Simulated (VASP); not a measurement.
A run of VASP 6.6.1 is set up as follows.

INCAR

```
SYSTEM = Ca
ALGO     = Normal         ! electronic algorithm
EDIFF    = 1E-8           ! SCF threshold, eV
ENCUT    = 520            ! plane-wave cutoff, eV
GGA      = PE             ! functional
ISIF     = 2              ! what is computed and relaxed
ISMEAR   = -1             ! smearing method
LASPH    = .True.         ! aspherical terms in the spheres
LCHARG   = .False.        ! write CHGCAR
LEFG     = .True.       
LREAL    = .False.        ! projectors in reciprocal space
LWAVE    = .False.        ! write WAVECAR
NBANDS   = 11             ! bands
NELM     = 80             ! most SCF steps
PREC     = Accurate       ! precision mode
SIGMA    = 0.08           ! smearing width, eV
```

The input KPOINTS:

```
k-points
0
Gamma
  13 13 13
  0 0 0
```

POSCAR

```
Ca
1.0
   -2.1904079708      2.1904079708      2.1904079708
    2.1904079708     -2.1904079708      2.1904079708
    2.1904079708      2.1904079708     -2.1904079708
Ca
1
Direct
    0.0000000000      0.0000000000      0.0000000000
```

Potentials or basis: VASP PAW PBE potentials, release 64 (Ca_sv).

Command:

```console
$ cat potpaw_PBE.64/Ca_sv/POTCAR > POTCAR
$ mpirun -np 1 vasp_std > vasp.out
```

(1) Estimate the band gap on the k mesh.

(2) Predict the pressure.

## Answers

(1) zero (bands 5 and 6 overlap by 0.22 eV).

(2) 0.1 GPa.

The VASP run behind this needed 44 s of wall time on one MPI rank of Intel Xeon 8259CL. The host was shared, so the time is rough.
